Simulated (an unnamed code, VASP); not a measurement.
# One calculation of YPdF5, two programs

INCAR

```
ALGO = Normal
EDIFF = 1E-6
ENCUT = 520
GGA = PE
ISIF = 2
ISMEAR = 0
LASPH = T
LCHARG = F
LREAL = F
LWAVE = F
NBANDS = 37
NELM = 60
PREC = Accurate
SIGMA = 0.1
```

Contents of KPOINTS:

```
k-points
0
Gamma
  4 4 4
```

The input POSCAR:

```
YPdF5
1.0
   -3.1641615900      3.1641615900      2.9671109600
    3.1641615900     -3.1641615900      2.9671109600
    3.1641615900      3.1641615900     -2.9671109600
Y Pd F
1 1 5
Direct
    0.2500000000      0.7500000000      0.5000000000
    0.7500000000      0.2500000000      0.5000000000
    0.1390914900      0.1390914900      0.2781829800
    0.8609085100      0.8609085100      0.7218170200
    0.8609085100      0.1390914900      0.0000000000
    0.1390914900      0.8609085100      0.0000000000
    0.0000000000      0.0000000000      0.0000000000
```

Input for the unnamed code:

```yaml
crystal:
  lattice:
    - [-3.16416159, 3.16416159, 2.96711096]
    - [3.16416159, -3.16416159, 2.96711096]
    - [3.16416159, 3.16416159, -2.96711096]
  atoms:
    - { symbol: "Y", position: [0.25, 0.75, 0.5] }
    - { symbol: Pd, position: [0.75, 0.25, 0.5] }
    - { symbol: F, position: [0.13909149, 0.13909149, 0.27818298] }
    - { symbol: F, position: [0.86090851, 0.86090851, 0.72181702] }
    - { symbol: F, position: [0.86090851, 0.13909149, 0.0] }
    - { symbol: F, position: [0.13909149, 0.86090851, 0.0] }
    - { symbol: F, position: [0.0, 0.0, 0.0] }
basis:
  ecutwfc: 420
kpoints:
  mp_grid: { grid: [4, 4, 4] }
hamiltonian:
  xc: pbe
scf:
  occupations: { method: gaussian, width: 0.1 }
  lower_state_search: "off"
output:
  forces: true
  stress: true
  eigenvalues: true
```

Alike in both runs: task single point; functional PBE; k mesh 4 × 4 × 4; occupations gaussian, width 0.1 eV; no spin polarisation.

|  | VASP | unnamed code |
| --- | --- | --- |
| version | VASP 6.6.1 | unnamed code |
| potentials or method | VASP PAW PBE potentials, release 64 (Y_sv, Pd, F) | scalar-relativistic, plane waves, PAW |
| plane-wave cutoff (eV) | 520 | 420 |
| valence electrons in the cell | 56 | 64 |

```csv
,VASP,unnamed code,unnamed code less VASP
gap on the k mesh at the Fermi level (eV),0.10,0.10,+0.005
least direct gap on the mesh (eV),0.12,0.12,-0.001
rms of the force components (eV/Å),14.958,14.620,-0.3386
```

Atom by atom the forces differ by 0.339 eV/Å (rms over components). VASP's potentials hold 56 valence electrons a cell and the unnamed code's 64, so a difference there can come from the potentials and not from the codes.

Noted on VASP's run: the standard files for N, O and F lose accuracy on very short bonds.

Run times:

- unnamed code: 4.9 s of wall time on 1 thread of an AMD EPYC 7B13 (Zen 3), started by `dft run input.yaml --threads 1 --pin off --max-ram 2560MiB --backend cpu --events-out ev --progress --plain --runs-dir out`.

Each run was timed once on a shared host, so it is rough. A time includes anything else that the run computed. The unnamed code was a development build. These times show the scale of the cost.
